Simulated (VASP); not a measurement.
Input of a VASP 6.6.1 run:

File INCAR:

```
PREC     = Accurate       # precision mode
ENCUT    = 520            # plane-wave cutoff, eV
EDIFF    = 1E-6           # SCF threshold, eV
ISMEAR   = -1             # smearing method
SIGMA    = 0.02           # smearing width, eV
LREAL    = F              # projectors in reciprocal space
LASPH    = T              # aspherical terms in the spheres
NELM     = 80             # most SCF steps
ALGO     = Normal         # electronic algorithm
ISIF     = 2              # what is computed and relaxed
LWAVE    = F              # write WAVECAR
LCHARG   = T              # write CHGCAR
LDIPOL   = T            
IDIPOL   = 3            
DIPOL    = 0.5 0.5 0.500
GGA      = PE             # functional
LELF     = T              # ELF
LVHAR    = T            
LVACPOTAV= T            
NBANDS   = 36             # bands
```

KPOINTS

```
regular mesh
0
Gamma
  8 6 1
```

The input POSCAR:

```
GaP
1.0
    3.8933171696      0.0000000000      0.0000000000
    0.0000000000      5.5059819439      0.0000000000
    0.0000000000      0.0000000000     19.8933000000
Ga P
3 3
Direct
    0.2500000000      0.1250000000      0.4021450144
    0.7500000000      0.6250000000      0.5000000000
    0.2500000000      0.1250000000      0.5978549856
    0.7500000000      0.8750000000      0.4021450144
    0.2500000000      0.3750000000      0.5000000000
    0.7500000000      0.8750000000      0.5978549856
```

Potentials or basis: VASP PAW PBE potentials, release 64 (Ga_d, P).

Launch:

```sh
$ cat potpaw_PBE.64/Ga_d/POTCAR potpaw_PBE.64/P/POTCAR > POTCAR
$ mpirun -np 1 vasp_std > vasp.out
```

Predict the largest force.

1.653 eV/Å.

Predict the band gap on the k mesh.

0.03 eV (least direct gap 0.07 eV).

Forces in eV/Å, atoms in the order of the input:
```
Ga   0.000 -1.367  0.929
Ga   0.000  0.645  0.000
Ga   0.000 -1.367 -0.929
P    0.000  0.593 -1.351
P    0.000  0.901  0.000
P    0.000  0.593  1.351
```

Caveat: semilocal functionals underestimate gaps, and a narrow one can read as zero.

The PBE single point behind this (6 atoms in its input) needed 11 min of wall time on one MPI rank of Intel Xeon 6975P-C (Granite Rapids). The host was shared with other jobs.
